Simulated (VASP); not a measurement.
# Zr3MoSeS (an interface model) in VASP: single point with PBEsol+D3(BJ)

Aim: the single point of Zr3MoSeS (an interface model) with PBEsol+D3(BJ).

Everything below comes from runs of VASP 6.6.1. Logs are shortened: lines on timing, memory, paths and dates and some standing lists are left out, and cuts for length are marked.

### 1 The cell of the first run

The cell holds layers of an interface, 6 atoms: a = 3.140 Å, b = 3.140 Å, c = 25.129 Å, α = 90.00°, β = 90.00°, γ = 120.00°.

### 2 Single point, PBEsol+D3(BJ)

The input, INCAR:

```
SYSTEM = Zr3MoSeS
ALGO = Normal
DIPOL = 0.5 0.5 0.512
EDIFF = 1E-6
ENCUT = 400
GGA = PS
GGA_COMPAT = .FALSE.
IDIPOL = 3
ISIF = 2
ISMEAR = 1
IVDW = 12
LASPH = .TRUE.
LCHARG = .FALSE.
LDIPOL = .TRUE.
LREAL = .FALSE.
LWAVE = .FALSE.
NBANDS = 40
NELM = 120
NELMDL = -8
PREC = Accurate
SIGMA = 0.1
```

The input, KPOINTS:

```
k-points
0
G
  12 12 1
  0 0 0
```

The input, POSCAR:

```
Zr3MoSeS
1.0
    1.5697548269      2.7188951156      0.0000000000
   -3.1395096538      0.0000000000      0.0000000000
    0.0000000000      0.0000000000     25.1291205147
Zr S Mo Se
3 1 1 1
Direct
    0.3333333333      0.6666666667      0.2785612810
    0.6666666667      0.3333333333      0.3760040805
    0.3333333333      0.6666666667      0.4787462953
    0.3333333333      0.6666666667      0.5819952944
    1.0000000000      0.0000000000      0.6448306981
    0.3333333333      0.6666666667      0.7132167207
```

Potentials or basis: VASP PAW PBE potentials, release 64 (Zr_sv, S, Mo_sv, Se).

Command:

```console
cat potpaw_PBE.64/Zr_sv/POTCAR potpaw_PBE.64/S/POTCAR potpaw_PBE.64/Mo_sv/POTCAR potpaw_PBE.64/Se/POTCAR > POTCAR
mpirun -np 1 vasp_std > vasp.out
```

OUTCAR:

```text
SYSTEM = Zr3MoSeS
   EDIFF = 1E-6
   ENCUT = 400
   GGA = PS
   ISIF = 2
   ISMEAR = 1
   IVDW = 12
   LASPH = .TRUE.
   LREAL = .FALSE.
   NELM = 120
   NELMDL = -8
   PREC = Accurate
 IVDW          = 12

 ion  position               nearest neighbor table
   1  0.333  0.667  0.279-   2 3.05   2 3.05   2 3.05
   2  0.667  0.333  0.376-   1 3.05   1 3.05   1 3.05   3 3.15   3 3.15   3 3.15
   3  0.333  0.667  0.479-   4 2.59   2 3.15   2 3.15   2 3.15
   4  0.333  0.667  0.582-   5 2.40   5 2.40   5 2.40   3 2.59
   5  0.000  0.000  0.645-   4 2.40   4 2.40   4 2.40   6 2.50   6 2.50   6 2.50
   6  0.333  0.667  0.713-   5 2.50   5 2.50   5 2.50

  LATTYP: Found a hexagonal cell.
 ALAT       =     3.1395096538
 C/A-ratio  =     8.0041545610

  Lattice vectors:

 A1 = (   1.5697548269,   2.7188951156,   0.0000000000)
 A2 = (  -3.1395096538,   0.0000000000,   0.0000000000)
 A3 = (   0.0000000000,   0.0000000000,  25.1291205147)

Analysis of symmetry for initial positions (statically):
=====================================================================
 Subroutine PRICEL returns:
 Original cell was already a primitive cell.

 Routine SETGRP: Setting up the symmetry group for a
 hexagonal supercell.

 Subroutine GETGRP returns: Found  6 space group operations
 (whereof  6 operations were pure point group operations)
 out of a pool of 24 trial point group operations.

The static configuration has the point symmetry C_3v.

Analysis of symmetry for dynamics (positions and initial velocities):
=====================================================================
 Subroutine PRICEL returns:
 Original cell was already a primitive cell.

 Routine SETGRP: Setting up the symmetry group for a
 hexagonal supercell.

 Subroutine GETGRP returns: Found  6 space group operations
 (whereof  6 operations were pure point group operations)
 out of a pool of 24 trial point group operations.

The dynamic configuration has the point symmetry C_3v.

 Subroutine INISYM returns: Found  6 space group operations
 (whereof  6 operations are pure point group operations),
 and found     1 'primitive' translations

----------------------------------------------------------------------------------------

                                     Primitive cell

  volume of cell :     214.5021

  direct lattice vectors                    reciprocal lattice vectors
     1.569754827  2.718895116  0.000000000     0.000000000  0.367796461  0.000000000
    -3.139509654  0.000000000  0.000000000    -0.318521078  0.183898230  0.000000000
     0.000000000  0.000000000 25.129120515     0.000000000  0.000000000  0.039794469

  length of vectors
     3.139509654  3.139509654 25.129120515     0.367796461  0.367796461  0.039794469

  position of ions in fractional coordinates (direct lattice)
     0.333333333  0.666666667  0.278561281
     0.666666667  0.333333333  0.376004081
     0.333333333  0.666666667  0.478746295
     0.333333333  0.666666667  0.581995294
     0.000000000  0.000000000  0.644830698
     0.333333333  0.666666667  0.713216721

  ion indices of the primitive-cell ions
   primitive index   ion index
                 1           1
                 2           2
                 3           3
                 4           4
                 5           5
                 6           6

----------------------------------------------------------------------------------------

 KPOINTS: k-points

Automatic generation of k-mesh.
 Grid dimensions read from file:
 generate k-points for:   12   12    1

 Generating k-lattice:

  Cartesian coordinates                     Fractional coordinates (reciprocal lattice)
     0.000000000  0.030649705  0.000000000     0.083333333  0.000000000  0.000000000
    -0.026543423  0.015324853  0.000000000     0.000000000  0.083333333  0.000000000
     0.000000000  0.000000000  0.039794469     0.000000000  0.000000000  1.000000000

  Length of vectors
     0.030649705  0.030649705  0.039794469

  Shift w.r.t. Gamma in fractional coordinates (k-lattice)
     0.000000000  0.000000000  0.000000000

 Subroutine IBZKPT returns following result:
 ===========================================

 Found     19 irreducible k-points:

 Following reciprocal coordinates:
            Coordinates               Weight
  0.000000  0.000000  0.000000      1.000000
  0.083333  0.000000  0.000000      6.000000
  0.166667  0.000000  0.000000      6.000000
  0.250000  0.000000  0.000000      6.000000
  0.333333  0.000000  0.000000      6.000000
  0.416667  0.000000  0.000000      6.000000
[... 11 lines left out ...]
  0.333333  0.250000  0.000000     12.000000
  0.333333  0.333333  0.000000      2.000000
   k-points           NKPTS =     19   k-points in BZ     NKDIM =     19   number of bands    NBANDS=     40
   number of dos      NEDOS =    301   number of ions     NIONS =      6
   total plane-waves  NPLWV =  67200
   dimension x,y,z NGX =    20 NGY =   20 NGZ =  168
   dimension x,y,z NGXF=    40 NGYF=   40 NGZF=  336
   ions per type =               3   1   1   1
   NGX,Y,Z   is equivalent  to a cutoff of  10.59, 10.59, 11.11 a.u.
   NGXF,Y,Z  is equivalent  to a cutoff of  21.18, 21.18, 22.23 a.u.
 SYSTEM =  Zr3MoSeS
   PREC   = accura    normal or accurate (medium, high low for compatibility)
   ISTART =      0    job   : 0-new  1-cont  2-samecut
   ICHARG =      2    charge: 1-file 2-atom 10-const
   ISPIN  =      1    spin polarized calculation?
   LNONCOLLINEAR =      F non collinear calculations
   LSORBIT =      F    spin-orbit coupling
   LASPH  =      T    aspherical Exc in radial PAW
   ENCUT  =  400.0 eV  29.40 Ry    5.42 a.u.   5.12  5.12 40.98*2*pi/ulx,y,z
   NELM   =    120;   NELMIN=  2; NELMDL= -8     # of ELM steps
   EDIFF  = 0.1E-05   stopping-criterion for ELM
   LREAL  =      F    real-space projection
   EDIFFG = 0.1E-04   stopping-criterion for IOM
   NSW    =      0    number of steps for IOM
   IBRION =     -1    ionic relax: 0-MD 1-quasi-New 2-CG
   NFREE  =      0    steps in history (QN), initial steepest desc. (CG)
   ISIF   =      2    stress and relaxation
   ISYM   =      2    0-nonsym 1-usesym 2-fastsym
   POTIM  = 0.5000    time-step for ionic-motion
   TEBEG  =    0.0;   TEEND  =   0.0 temperature during run
   PSTRESS=    0.0 pullay stress
   NELECT =      62.0000    total number of electrons
   NUPDOWN=      -1.0000    fix difference up-down
   EMIN   =  10.00;   EMAX   =-10.00  energy-range for DOS
   EFERMI =   0.00;   METHOD = LEGACY
   ISMEAR =     1;   SIGMA  =   0.10  broadening in eV -4-tet -1-fermi 0-gaus
   EFERMI_NEDOS =   21; number of points for ismear=-14 and -15
   IALGO  =     38    algorithm
   IMIX   =      4    mixing-type and parameters
     AMIX     =   0.40;   BMIX     =  1.00
     AMIX_MAG =   1.60;   BMIX_MAG =  1.00
  volume/ion in A,a.u.               =      35.75       241.26
  Fermi-wavevector in a.u.,A,eV,Ry     =   1.082418  2.045473 15.940967  1.171628
  Thomas-Fermi vector in A             =   2.218459
   LORBIT       =      0    0 simple, 1 ext, 2 COOP (PROOUT), +10 PAW based schemes
   GGA     = PS    functional components
   LHFCALC =     F    Hartree Fock is set to
   AEXX    =    0.0000 exact exchange contribution
   IVDW    =    12    specifies the selected vdW correction
   LEPSILON=     F    determine dielectric tensor
   LRPA    =     F    only Hartree local field effects (RPA)
 non-spin polarized calculation
 Methfessel and Paxton  Order N= 1 SIGMA  =   0.10
  energy-cutoff  :      400.00
  volume of cell :      214.50
 maximum number of plane-waves:      3921
   NGX = 11   NGY = 11   NGZ = 81

 dipolmoment           0.000000      0.000000      0.002495 electrons x Angstroem

 number of electron      61.9999996 magnetization

 dipolmoment           0.000000      0.000000     -0.012652 electrons x Angstroem

 Free energy of the ion-electron system (eV)
  ---------------------------------------------------
  ext. energy  EPLUGINS =         0.00000000
  ---------------------------------------------------
  free energy    TOTEN  =       -48.57466262 eV

  energy without entropy =      -48.57509634  energy(sigma->0) =      -48.57480719

 E-fermi :   3.0992     XC(G=0):  -6.8996

 val. band max:        3.0901243526   @ k =   0.0000   0.0000   0.0000
 cond. band min:       3.1234225143   @ k =   0.2500   0.0000   0.0000
 fundamental gap:      0.0332981617
 Fermi energy:         3.0991835450

 k-point     1 :       0.0000    0.0000    0.0000
  band No.  band energies     occupation
      1     -58.5782      2.00000
      2     -45.5048      2.00000
      3     -45.4012      2.00000
      4     -45.0604      2.00000
      5     -32.8312      2.00000
      6     -32.5307      2.00000
[... 32 lines left out ...]
     39       4.6676     -0.00000
     40       5.4550      0.00000

 k-point     2 :       0.0833    0.0000    0.0000
  band No.  band energies     occupation
      1     -58.5751      2.00000
      2     -45.4963      2.00000
      3     -45.3930      2.00000
      4     -45.0531      2.00000
      5     -32.8253      2.00000
      6     -32.5602      2.00000
[... 32 lines left out ...]
     39       4.8391     -0.00000
     40       4.9729     -0.00000

 k-point     3 :       0.1667    0.0000    0.0000
  band No.  band energies     occupation
      1     -58.5668      2.00000
      2     -45.4728      2.00000
      3     -45.3704      2.00000
      4     -45.0333      2.00000
      5     -32.8087      2.00000
      6     -32.6410      2.00000
[... 32 lines left out ...]
     39       4.8968     -0.00000
     40       5.3311      0.00000

 k-point     4 :       0.2500    0.0000    0.0000
  band No.  band energies     occupation
      1     -58.5554      2.00000
      2     -45.4406      2.00000
      3     -45.3393      2.00000
      4     -45.0061      2.00000
      5     -32.7860      2.00000
      6     -32.7496      2.00000
[... 32 lines left out ...]
     39       5.4678      0.00000
     40       5.5939      0.00000
[... 557 lines left out ...]
     39       5.2851      0.00000
     40       6.3007      0.00000

 k-point    18 :       0.3333    0.2500    0.0000
  band No.  band energies     occupation
      1     -58.5282      2.00000
      2     -45.3636      2.00000
      3     -45.2648      2.00000
      4     -44.9411      2.00000
      5     -32.8871      2.00000
      6     -32.7562      2.00000
[... 32 lines left out ...]
     39       5.4467      0.00000
     40       6.5437      0.00000

 k-point    19 :       0.3333    0.3333    0.0000
  band No.  band energies     occupation
      1     -58.5267      2.00000
      2     -45.3592      2.00000
      3     -45.2605      2.00000
      4     -44.9374      2.00000
      5     -32.8535      2.00000
      6     -32.8079      2.00000
[... 32 lines left out ...]
     39       5.3363      0.00000
     40       6.7254      0.00000

------------------------ aborting loop because EDIFF is reached ----------------------------------------

 vacuum level on the upper side and lower side of the slab       (xc-potential included)        -0.364        -0.161

 Edisp (eV)   -2.55283

 E8    (eV) :    -1.8035

  FORCE on cell =-STRESS in cart. coord.  units (eV):
  Direction    XX          YY          ZZ          XY          YZ          ZX
  --------------------------------------------------------------------------------------
  -------------------------------------------------------------------------------------
  Total      -1.81130    -1.81130    -0.13497     0.00000     0.00000     0.00000
  in kB     -13.52913   -13.52913    -1.00812     0.00000     0.00000     0.00000
  external pressure =       -9.36 kB  Pullay stress =        0.00 kB

 VOLUME and BASIS-vectors are now :
 -----------------------------------------------------------------------------
  energy-cutoff  :      400.00
  volume of cell :      214.50
      direct lattice vectors                 reciprocal lattice vectors
     1.569754827  2.718895116  0.000000000     0.000000000  0.367796461  0.000000000
    -3.139509654  0.000000000  0.000000000    -0.318521078  0.183898230  0.000000000
     0.000000000  0.000000000 25.129120515     0.000000000  0.000000000  0.039794469

 POSITION                                       TOTAL-FORCE (eV/Angst)
 -----------------------------------------------------------------------------------
     -1.56975      0.90630      7.00000         0.000000      0.000000      0.002803
      0.00000      1.81260      9.44865         0.000000      0.000000      0.002562
     -1.56975      0.90630     12.03047         0.000000      0.000000     -0.028001
     -1.56975      0.90630     14.62503         0.000000      0.000000     -0.003724
      0.00000      0.00000     16.20403         0.000000      0.000000     -0.013552
     -1.56975      0.90630     17.92251        -0.000000     -0.000000      0.039912
 -----------------------------------------------------------------------------------
    total drift:                                0.000001      0.000000     -0.000178

  FREE ENERGIE OF THE ION-ELECTRON SYSTEM (eV)
  ---------------------------------------------------
  free  energy   TOTEN  =       -51.1274899795 eV

  energy  without entropy=      -51.1279236959  energy(sigma->0) =      -51.12763455

 vacuum level on the upper side and lower side of the slab         7.084         7.278
```

Wall time 6.2 min (1 thread of Intel Xeon 8481C, shared host); peak memory 0.33 GiB.

What came out:

```yaml
Free_energy: -51.1275 eV
Largest_force: 0.040 eV/Å
Band_gap_on_the_k_mesh: zero (bands 31 and 32 overlap by 1.25 eV)
Dispersion_energy_per_atom: -0.425 eV
```

Forces on the atoms (eV/Å):
```
Zr   0.000  0.000  0.003
Zr   0.000  0.000  0.003
Zr   0.000  0.000 -0.028
S    0.000  0.000 -0.004
Mo   0.000  0.000 -0.014
Se   0.000  0.000  0.040
```

Levels at points of the mesh, in eV from the Fermi level:
| k point | band 27 | band 28 | band 29 | band 30 | band 31 | band 32 | band 33 | band 34 | band 35 | band 36 |
| --- | --- | --- | --- | --- | --- | --- | --- | --- | --- | --- |
| (0.00, 0.00, 0.00) | -2.14 | -1.95 | -0.01 | 0.76 | 1.00 | 1.00 | 1.12 | 1.12 | 1.18 | 1.40 |
| (0.50, 0.00, 0.00) | -2.13 | -1.79 | -1.49 | -0.87 | -0.05 | 1.13 | 1.22 | 1.39 | 1.56 | 1.79 |

Caveat: the PAW data sets were made with another functional, which shifts forces and pressure a little.

The gap in the log of VASP goes by the Fermi energy; the results here count the filled bands.